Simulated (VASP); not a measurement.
Crystal: Sc2SiS.

```
CELL_PARAMETERS angstrom
4.73765 0.00000 0.00000
-2.36883 4.10293 0.00000
0.00000 0.00000 4.78574
ATOMIC_POSITIONS crystal
Sc 0.33333 0.66667 0.50000
Sc 0.66667 0.33333 0.50000
Si 0.00000 0.00000 0.50000
S 0.00000 0.00000 0.00000
```

The cell was generated, and may not be a known phase.

```yaml
Program: VASP 6.6.1
Task: relaxation of cell and atoms
Functional: PBE
Potentials_or_basis: VASP PAW PBE potentials, release 64 (Sc_sv, Si, S)
Cutoff: 500 eV
k_mesh: 4 × 4 × 3
Occupations: gaussian, width 0.15 eV
Spin: no spin polarisation
```

At the start: pressure 3.8 GPa; volume 23.26 Å³/atom.

Q: Where does the relaxation end?

A: Over 3 steps the energy falls by 19.1 meV/atom and the volume is 24.78 Å³/atom (+6.5 %); space group P6/mmm (No. 191, to 0.1 Å) before and after.

The path:
```csv
step,energy change (eV),largest force (eV/Å),pressure (GPa),volume (Å³)
1,0.0000,0.0000,3.82,93.03
2,-0.0723,0.0000,-0.76,100.68
3,-0.0766,0.0000,0.04,99.12
```

Final structure:
```
Sc Si S
1.0
     4.86241    0.00000    0.00000
    -2.43121    4.21097    0.00000
     0.00000    0.00000    4.84072
Sc Si S
2 1 1
Direct
  0.33333 0.66667 0.50000
  0.66667 0.33333 0.50000
  0.00000 0.00000 0.50000
  0.00000 0.00000 0.00000
```

Caveat: the k points lie up to 0.43 Å⁻¹ apart in the final cell.

The PBE cell relaxation behind this (4 atoms in its input) took 77 s (wall time) on one MPI rank of Intel Xeon 8481C. Launch command: `mpirun -np 1 vasp_std > vasp.out`. The host was shared with other jobs.
